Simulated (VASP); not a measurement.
Set up this calculation in VASP 6.6.1, as the native input.

* Task: single point
* Functional: LDA
* Potentials or basis: VASP PAW LDA potentials, release 64 (W_sv)
* Cutoff: 500 eV
* k mesh: 18 × 18 × 18
* Occupations: gaussian, width 0.1 eV
* Spin: no spin polarisation
* Dipole correction: no
* Further INCAR settings: ALGO = Normal; EDIFF = 1e-06; NBANDS = 13

The structure of W lies in POSCAR:

```
W
1.0
   -1.5986927600      1.5986927600      1.5986927600
    1.5986927600     -1.5986927600      1.5986927600
    1.5986927600      1.5986927600     -1.5986927600
W
1
Direct
    0.0000000000      0.0000000000      0.0000000000
```

The input as run:

INCAR

```
ALGO = Normal
EDIFF = 1E-6
ENCUT = 500
GGA_COMPAT = F
ISIF = 2
ISMEAR = 0
LASPH = T
LCHARG = T
LELF = T
LREAL = F
LVHAR = T
LWAVE = F
NBANDS = 13
NELM = 120
PREC = Accurate
SIGMA = 0.1
```

KPOINTS

```
k-points
0
Gamma
  18 18 18
```

Potentials or basis: VASP PAW LDA potentials, release 64 (W_sv).

Run with:

```sh
$ cat potpaw_LDA.64/W_sv/POTCAR > POTCAR
$ mpirun -np 1 vasp_std > vasp.out
```

Results of the run:

| Property | Result |
| --- | --- |
| Pressure | -15.9 GPa |
| Band gap on the k mesh | zero (bands 7 and 8 overlap by 6.14 eV) |

Caveat: the cell stands under tension; spin-orbit coupling is left out, which moves the levels of the heavy elements.

Wall time 26 s on 1 thread of Intel Xeon 8481C (shared host), peak memory 0.15 GiB.
